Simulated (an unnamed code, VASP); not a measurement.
**Two plane-wave programs on Cs5I2**

The input INCAR:

```
SYSTEM = Cs5I2
ALGO = Normal
EDIFF = 1E-6
EDIFFG = -0.04
ENCUT = 600
GGA = PE
IBRION = 2
ISIF = 3
ISMEAR = 0
LASPH = .True.
LCHARG = .False.
LREAL = .False.
LWAVE = .False.
NELM = 100
NSW = 90
PREC = Accurate
SIGMA = 0.1
```

Contents of KPOINTS:

```
k-points
0
Gamma
  3 3 2
  0 0 0
```

File POSCAR:

```
Cs5I2
1.0
    6.0674221200      0.0000000000      0.0000000000
   -3.0337110600      5.2545416900      0.0000000000
    0.0000000000      0.0000000000     11.4383157700
Cs I
5 2
Direct
    0.3333333300      0.6666666700      0.3491878400
    0.3333333300      0.6666666700      0.6508121600
    0.6666666700      0.3333333300      0.6508121600
    0.6666666700      0.3333333300      0.3491878400
    0.0000000000      0.0000000000      0.0000000000
    0.3333333300      0.6666666700      0.0000000000
    0.6666666700      0.3333333300      0.0000000000
```

Input for the unnamed code:

```yaml
crystal:
  lattice:
    - [6.06742212, 0.0, 0.0]
    - [-3.03371106, 5.25454169, 0.0]
    - [0.0, 0.0, 11.43831577]
  atoms:
    - { symbol: Cs, position: [0.33333333, 0.66666667, 0.34918784] }
    - { symbol: Cs, position: [0.33333333, 0.66666667, 0.65081216] }
    - { symbol: Cs, position: [0.66666667, 0.33333333, 0.65081216] }
    - { symbol: Cs, position: [0.66666667, 0.33333333, 0.34918784] }
    - { symbol: Cs, position: [0.0, 0.0, 0.0] }
    - { symbol: I, position: [0.33333333, 0.66666667, 0.0] }
    - { symbol: I, position: [0.66666667, 0.33333333, 0.0] }
basis:
  ecutwfc: 420
kpoints:
  mp_grid: { grid: [3, 3, 2] }
hamiltonian:
  xc: pbe
scf:
  occupations: { method: gaussian, width: 0.1 }
  lower_state_search: "off"
output:
  forces: true
  stress: true
  eigenvalues: true
relax:
  adjacent_minimum: "off"
  f_tol: 0.04
  max_steps: 70
  cell: { stress_tol: 0.4 }
```

Alike in both runs: task relaxation of cell and atoms; functional PBE; k mesh 3 × 3 × 2; occupations gaussian, width 0.1 eV; no spin polarisation.

```csv
,VASP,unnamed code
version,VASP 6.6.1,unnamed code
potentials or method,"VASP PAW PBE potentials, release 64 (Cs_sv, I)","scalar-relativistic, plane waves, PAW"
plane-wave cutoff (eV),600,420
valence electrons in the cell,59,79
```

VASP gave:

| Item | Value |
| --- | --- |
| gap on the k mesh at the Fermi level, each at its own relaxed structure (eV) | none |
| relaxed volume (Å³/atom) | 97.35 |
| relaxed length of the cell vector where the two differ most in proportion (Å) | 12.351 |

Task: Which values does the unnamed code return?

Result: gap on the k mesh at the Fermi level, each at its own relaxed structure (eV): none; relaxed volume (Å³/atom): 98.50; relaxed length of the cell vector where the two differ most in proportion (Å): 12.500.

A gap of «none» marks a metal or a gap that the smearing closes. VASP's potentials hold 59 valence electrons a cell and the unnamed code's 79, so a difference there can come from the potentials and not from the codes.

The k mesh is coarse, so the values compare programs but aren't converged. Neither program's run includes spin-orbit coupling. Noted on VASP's run: the volume moved by over 15 %.

Run times:

|  | unnamed code | VASP |
| --- | --- | --- |
| wall time | 143 s | not given |
| run on | 1 thread | 1 core |
| processor | Intel Xeon Platinum 8259CL (Skylake/Cascade Lake) | AMD EPYC 9R45 (Zen 5) |
| launch command | `dft run input.yaml --threads 1 --pin off --max-ram 2560MiB --backend cpu --events-out ev --progress --plain --runs-dir out` | `mpirun -np 1 vasp_std > vasp.out` |

Each run was timed once on a shared host, so it is rough. The unnamed code's time covers its whole relaxation, of 11 steps. The unnamed code was a development build. These times show the scale of the cost.
